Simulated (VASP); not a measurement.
# ZrC (Fm-3m) in VASP: single point with PBE

Aim: the single point of ZrC with PBE.

Everything below comes from runs of VASP 6.6.1. Logs are shortened: lines on timing, memory, paths and dates and some standing lists are left out, and cuts for length are marked.

### 1 The cell of the first run

The structure is cubic, space group Fm-3m (No. 225). Conventional cell: a = 4.730 Å, b = 4.730 Å, c = 4.730 Å, α = 90.00°, β = 90.00°, γ = 90.00°. Zr (site symmetry m-3m) has 6 C at 2.37 Å within 3.1 Å. C (site symmetry m-3m) has 6 Zr at 2.37 Å within 3.1 Å.

### 2 Single point, PBE

Input file INCAR:

```
ALGO     = Normal         # electronic algorithm
EDIFF    = 1E-6           # SCF threshold, eV
ENCUT    = 600            # plane-wave cutoff, eV
GGA      = PE             # functional
GGA_COMPAT= False        
ISIF     = 2              # what is computed and relaxed
ISMEAR   = 0              # smearing method
LASPH    = True           # aspherical terms in the spheres
LCHARG   = True           # write CHGCAR
LELF     = True           # ELF
LREAL    = False          # projectors in reciprocal space
LVHAR    = True         
LWAVE    = False          # write WAVECAR
NBANDS   = 15             # bands
NELM     = 120            # most SCF steps
PREC     = Accurate       # precision mode
SIGMA    = 0.1            # smearing width, eV
```

Input file KPOINTS:

```
k-points
0
Gamma
  12 12 12
```

Input file POSCAR:

```
ZrC
1.0
    0.0000000000      2.3650000000      2.3650000000
    2.3650000000      0.0000000000      2.3650000000
    2.3650000000      2.3650000000      0.0000000000
Zr C
1 1
Direct
    0.5000000000      0.5000000000      0.5000000000
    0.0000000000      0.0000000000      0.0000000000
```

Potentials or basis: VASP PAW PBE potentials, release 64 (Zr_sv, C).

Command:

```
cat potpaw_PBE.64/Zr_sv/POTCAR potpaw_PBE.64/C/POTCAR > POTCAR
mpirun -np 1 vasp_std > vasp.out
```

OUTCAR:

```text
EDIFF = 1E-6
   ENCUT = 600
   GGA = PE
   ISIF = 2
   ISMEAR = 0
   LASPH = True
   LREAL = False
   NELM = 120
   PREC = Accurate

 ion  position               nearest neighbor table
   1  0.500  0.500  0.500-   2 2.37   2 2.37   2 2.37   2 2.37   2 2.37   2 2.37
   2  0.000  0.000  0.000-   1 2.37   1 2.37   1 2.37   1 2.37   1 2.37   1 2.37

  LATTYP: Found a face centered cubic cell.
 ALAT       =     4.7300000000

  Lattice vectors:

 A1 = (   0.0000000000,   2.3650000000,   2.3650000000)
 A2 = (   2.3650000000,   0.0000000000,   2.3650000000)
 A3 = (   2.3650000000,   2.3650000000,   0.0000000000)

Analysis of symmetry for initial positions (statically):
=====================================================================
 Subroutine PRICEL returns:
 Original cell was already a primitive cell.

 Routine SETGRP: Setting up the symmetry group for a
 face centered cubic supercell.

 Subroutine GETGRP returns: Found 48 space group operations
 (whereof 48 operations were pure point group operations)
 out of a pool of 48 trial point group operations.

The static configuration has the point symmetry O_h .

Analysis of symmetry for dynamics (positions and initial velocities):
=====================================================================
 Subroutine PRICEL returns:
 Original cell was already a primitive cell.

 Routine SETGRP: Setting up the symmetry group for a
 face centered cubic supercell.

 Subroutine GETGRP returns: Found 48 space group operations
 (whereof 48 operations were pure point group operations)
 out of a pool of 48 trial point group operations.

The dynamic configuration has the point symmetry O_h .

 Subroutine INISYM returns: Found 48 space group operations
 (whereof 48 operations are pure point group operations),
 and found     1 'primitive' translations

----------------------------------------------------------------------------------------

                                     Primitive cell

  volume of cell :      26.4560

  direct lattice vectors                    reciprocal lattice vectors
     0.000000000  2.365000000  2.365000000    -0.211416490  0.211416490  0.211416490
     2.365000000  0.000000000  2.365000000     0.211416490 -0.211416490  0.211416490
     2.365000000  2.365000000  0.000000000     0.211416490  0.211416490 -0.211416490

  length of vectors
     3.344615075  3.344615075  3.344615075     0.366184103  0.366184103  0.366184103

  position of ions in fractional coordinates (direct lattice)
     0.500000000  0.500000000  0.500000000
     0.000000000  0.000000000  0.000000000

  ion indices of the primitive-cell ions
   primitive index   ion index
                 1           1
                 2           2

----------------------------------------------------------------------------------------

 KPOINTS: k-points

Automatic generation of k-mesh.
 Grid dimensions read from file:
 generate k-points for:   12   12   12

 Generating k-lattice:

  Cartesian coordinates                     Fractional coordinates (reciprocal lattice)
    -0.017618041  0.017618041  0.017618041     0.083333333  0.000000000  0.000000000
     0.017618041 -0.017618041  0.017618041     0.000000000  0.083333333  0.000000000
     0.017618041  0.017618041 -0.017618041     0.000000000  0.000000000  0.083333333

  Length of vectors
     0.030515342  0.030515342  0.030515342

  Shift w.r.t. Gamma in fractional coordinates (k-lattice)
     0.000000000  0.000000000  0.000000000

 Subroutine IBZKPT returns following result:
 ===========================================

 Found     72 irreducible k-points:

 Following reciprocal coordinates:
            Coordinates               Weight
  0.000000  0.000000  0.000000      1.000000
  0.083333  0.000000  0.000000      8.000000
  0.166667  0.000000  0.000000      8.000000
  0.250000  0.000000  0.000000      8.000000
  0.333333  0.000000  0.000000      8.000000
  0.416667  0.000000  0.000000      8.000000
[... 16 lines left out ...]
  0.500000  0.166667  0.000000     24.000000
 -0.416667  0.166667  0.000000     24.000000
 [... further k-points ...]
   k-points           NKPTS =     72   k-points in BZ     NKDIM =     72   number of bands    NBANDS=     15
   number of dos      NEDOS =    301   number of ions     NIONS =      2
   total plane-waves  NPLWV =  21952
   dimension x,y,z NGX =    28 NGY =   28 NGZ =   28
   dimension x,y,z NGXF=    56 NGYF=   56 NGZF=   56
   ions per type =               1   1
   NGX,Y,Z   is equivalent  to a cutoff of  13.92, 13.92, 13.92 a.u.
   NGXF,Y,Z  is equivalent  to a cutoff of  27.84, 27.84, 27.84 a.u.
 SYSTEM =  unknown system
   PREC   = accura    normal or accurate (medium, high low for compatibility)
   ISTART =      0    job   : 0-new  1-cont  2-samecut
   ICHARG =      2    charge: 1-file 2-atom 10-const
   ISPIN  =      1    spin polarized calculation?
   LNONCOLLINEAR =      F non collinear calculations
   LSORBIT =      F    spin-orbit coupling
   LASPH  =      T    aspherical Exc in radial PAW
   ENCUT  =  600.0 eV  44.10 Ry    6.64 a.u.   6.68  6.68  6.68*2*pi/ulx,y,z
   NELM   =    120;   NELMIN=  2; NELMDL= -5     # of ELM steps
   EDIFF  = 0.1E-05   stopping-criterion for ELM
   LREAL  =      F    real-space projection
   EDIFFG = 0.1E-04   stopping-criterion for IOM
   NSW    =      0    number of steps for IOM
   IBRION =     -1    ionic relax: 0-MD 1-quasi-New 2-CG
   NFREE  =      0    steps in history (QN), initial steepest desc. (CG)
   ISIF   =      2    stress and relaxation
   ISYM   =      2    0-nonsym 1-usesym 2-fastsym
   POTIM  = 0.5000    time-step for ionic-motion
   TEBEG  =    0.0;   TEEND  =   0.0 temperature during run
   PSTRESS=    0.0 pullay stress
   NELECT =      16.0000    total number of electrons
   NUPDOWN=      -1.0000    fix difference up-down
   EMIN   =  10.00;   EMAX   =-10.00  energy-range for DOS
   EFERMI =   0.00;   METHOD = LEGACY
   ISMEAR =     0;   SIGMA  =   0.10  broadening in eV -4-tet -1-fermi 0-gaus
   EFERMI_NEDOS =   21; number of points for ismear=-14 and -15
   IALGO  =     38    algorithm
   IMIX   =      4    mixing-type and parameters
     AMIX     =   0.40;   BMIX     =  1.00
     AMIX_MAG =   1.60;   BMIX_MAG =  1.00
  volume/ion in A,a.u.               =      13.23        89.27
  Fermi-wavevector in a.u.,A,eV,Ry     =   1.384439  2.616209 26.077880  1.916670
  Thomas-Fermi vector in A             =   2.508943
   LORBIT       =      0    0 simple, 1 ext, 2 COOP (PROOUT), +10 PAW based schemes
   GGA     = PE    functional components
   LHFCALC =     F    Hartree Fock is set to
   AEXX    =    0.0000 exact exchange contribution
   IVDW    =     0    specifies the selected vdW correction
   LEPSILON=     F    determine dielectric tensor
   LRPA    =     F    only Hartree local field effects (RPA)
 non-spin polarized calculation
 Gauss-broadening in eV      SIGMA  =   0.10
  energy-cutoff  :      600.00
  volume of cell :       26.46
 maximum number of plane-waves:       903
   NGX = 13   NGY = 13   NGZ = 13

 number of electron      16.0000000 magnetization

 Free energy of the ion-electron system (eV)
  ---------------------------------------------------
  ext. energy  EPLUGINS =         0.00000000
  ---------------------------------------------------
  free energy    TOTEN  =       -19.46014461 eV

  energy without entropy =      -19.45821023  energy(sigma->0) =      -19.45917742

 E-fermi :   9.4533     XC(G=0): -12.0406

 val. band max:        9.4389630905   @ k =   0.5000   0.5000   0.0000
 cond. band min:       9.4991670261   @ k =   0.4167   0.3333   0.0000
 fundamental gap:      0.0602039357
 Fermi energy:         9.4532994988

 k-point     1 :       0.0000    0.0000    0.0000
  band No.  band energies     occupation
      1     -38.7837      2.00000
      2     -16.5060      2.00000
      3     -16.5060      2.00000
      4     -16.5060      2.00000
      5      -1.8416      2.00000
      6      10.3289      0.00000
      7      10.3289      0.00000
      8      10.3289      0.00000
      9      10.4832      0.00000
     10      10.4832      0.00000
     11      10.4832      0.00000
     12      12.1539      0.00000
     13      12.1539      0.00000
     14      16.4923      0.00000
     15      19.8260      0.00000

 k-point     2 :       0.0833    0.0000    0.0000
  band No.  band energies     occupation
      1     -38.7775      2.00000
      2     -16.5632      2.00000
      3     -16.5111      2.00000
      4     -16.5111      2.00000
      5      -1.6891      2.00000
      6       9.2930      1.97660
      7       9.5416      0.21155
      8       9.5416      0.21155
      9      10.7738      0.00000
     10      10.7738      0.00000
     11      11.1659      0.00000
     12      12.9692      0.00000
     13      12.9692      0.00000
     14      16.8312      0.00000
     15      20.2432      0.00000

 k-point     3 :       0.1667    0.0000    0.0000
  band No.  band energies     occupation
      1     -38.7606      2.00000
      2     -16.7163      2.00000
      3     -16.5248      2.00000
      4     -16.5248      2.00000
      5      -1.2580      2.00000
      6       7.9947      2.00000
      7       8.5334      2.00000
      8       8.5334      2.00000
      9      11.2333      0.00000
     10      11.2333      0.00000
     11      11.6530      0.00000
     12      14.4428      0.00000
     13      14.4428      0.00000
     14      17.6147      0.00000
     15      21.2962      0.00000
[... 343 lines left out ...]
 k-point    23 :       0.5000    0.1667    0.0000
  band No.  band energies     occupation
      1     -38.6831      2.00000
      2     -17.2122      2.00000
      3     -16.6979      2.00000
      4     -16.6290      2.00000
      5       0.5923      2.00000
      6       4.9686      2.00000
      7       6.7811      2.00000
      8       7.0578      2.00000
      9      12.0746      0.00000
     10      14.0192      0.00000
     11      14.5361      0.00000
     12      17.2449      0.00000
     13      17.7410      0.00000
     14      19.4070      0.00000
     15      22.5976      0.00000

 k-point    24 :      -0.4167    0.1667    0.0000
  band No.  band energies     occupation
      1     -38.6815      2.00000
      2     -17.2204      2.00000
      3     -16.7249      2.00000
      4     -16.6097      2.00000
      5       0.7270      2.00000
      6       4.7979      2.00000
      7       6.8112      2.00000
      8       6.8374      2.00000
      9      13.0181      0.00000
     10      13.5591      0.00000
     11      14.1348      0.00000
     12      17.2049      0.00000
     13      18.6335      0.00000
     14      18.8833      0.00000
     15      22.5884      0.00000

 [... further k-points ...]

------------------------ aborting loop because EDIFF is reached ----------------------------------------

  FORCE on cell =-STRESS in cart. coord.  units (eV):
  Direction    XX          YY          ZZ          XY          YZ          ZX
  --------------------------------------------------------------------------------------
  -------------------------------------------------------------------------------------
  Total       -0.4478028     -0.4478028     -0.4478028      0.0000000     -0.0000000      0.0000000
  in kB      -27.1190169    -27.1190169    -27.1190169      0.0000000     -0.0000000      0.0000000
  external PRESSURE =     -27.1190169 kB  Pullay stress =       0.0000000 kB

 VOLUME and BASIS-vectors are now :
 -----------------------------------------------------------------------------
  energy-cutoff  :      600.00
  volume of cell :       26.46
      direct lattice vectors                 reciprocal lattice vectors
     0.000000000  2.365000000  2.365000000    -0.211416490  0.211416490  0.211416490
     2.365000000  0.000000000  2.365000000     0.211416490 -0.211416490  0.211416490
     2.365000000  2.365000000  0.000000000     0.211416490  0.211416490 -0.211416490

 POSITION                                       TOTAL-FORCE (eV/Angst)
 -----------------------------------------------------------------------------------
      2.36500      2.36500      2.36500        -0.000000      0.000000      0.000000
      0.00000      0.00000      0.00000         0.000000     -0.000000     -0.000000
 -----------------------------------------------------------------------------------
    total drift:                                0.000000      0.000000      0.000000

  FREE ENERGIE OF THE ION-ELECTRON SYSTEM (eV)
  ---------------------------------------------------
  free  energy   TOTEN  =       -19.4601446107 eV

  energy  without entropy=      -19.4582102303  energy(sigma->0) =      -19.45917742
```

Wall time 30 s (1 thread of Intel Xeon (Emerald Rapids), shared host); peak memory 0.18 GiB.

Results:

```
Free energy            : -19.4601 eV
Pressure               : -2.7 GPa
Band gap on the k mesh : zero (bands 8 and 9 overlap by 1.30 eV)
```

Levels at points of the mesh, in eV from the Fermi level:
| k point | band 5 | band 6 | band 7 | band 8 | band 9 | band 10 | band 11 | band 12 |
| --- | --- | --- | --- | --- | --- | --- | --- | --- |
| (0.00, 0.00, 0.00) | -11.29 | 0.88 | 0.88 | 0.88 | 1.03 | 1.03 | 1.03 | 2.70 |
| (0.50, 0.00, 0.00) | -8.31 | -5.28 | -2.93 | -2.93 | 4.34 | 4.34 | 5.16 | 6.39 |
| (0.50, 0.50, 0.00) | -10.12 | -2.14 | -1.76 | -0.01 | -0.01 | 4.29 | 5.47 | 5.47 |

The gap in the log of VASP goes by the Fermi energy; the results here count the filled bands.